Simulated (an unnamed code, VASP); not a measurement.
**LiNbO3: VASP beside the unnamed code**

```
Li Nb O
1.0
     2.61154    1.50777    4.59824
    -2.61154    1.50777    4.59824
     0.00000   -3.01555    4.59824
Li Nb O
2 2 6
Direct
  0.75000 0.75000 0.75000
  0.25000 0.25000 0.25000
  0.00000 0.00000 0.00000
  0.50000 0.50000 0.50000
  0.63041 0.86959 0.25000
  0.86959 0.25000 0.63041
  0.36959 0.13041 0.75000
  0.75000 0.36959 0.13041
  0.13041 0.75000 0.36959
  0.25000 0.63041 0.86959
```

Alike in both runs: functional PBE; k mesh 6 × 6 × 6; occupations gaussian, width 0.02 eV; no spin polarisation.

The unnamed code relaxed the structure, and its values are those at the end. VASP's run is a single point on that final structure, the one shown.

|  | VASP | unnamed code |
| --- | --- | --- |
| version | VASP 6.6.1 | unnamed code |
| potentials or method | VASP PAW PBE potentials, release 64 (Li_sv, Nb_sv, O) | scalar-relativistic, plane waves, PAW |
| plane-wave cutoff (eV) | 750 | 420 |
| valence electrons in the cell | 68 | 68 |

|  | VASP | unnamed code | unnamed code less VASP |
| --- | --- | --- | --- |
| gap on the k mesh at the Fermi level (eV) | 2.49 | 2.51 | +0.014 |
| least direct gap on the mesh (eV) | 2.62 | 2.63 | +0.010 |
| pressure (GPa) | -0.5 | 0.0 | +0.49 |
| rms of the force components (eV/Å) | 0.005 | 0.001 | -0.0047 |

Time and hardware:

|  | VASP | unnamed code |
| --- | --- | --- |
| wall time | not given | 20 s |
| run on | 1 core | 1 thread |
| processor | virtual AMD Turin | Intel Xeon 6975P-C (Granite Rapids) |
| launch command | `mpirun -np 1 vasp_std > vasp.out` | `dft run input.yaml --threads 1 --pin off --max-ram 2560MiB --backend cpu --events-out ev --progress --plain --runs-dir out` |

Each run was timed once on a host shared with other jobs, which can slow it. The unnamed code's time covers its whole relaxation, of 5 steps. The unnamed code was a development build. These times show the scale of the cost.
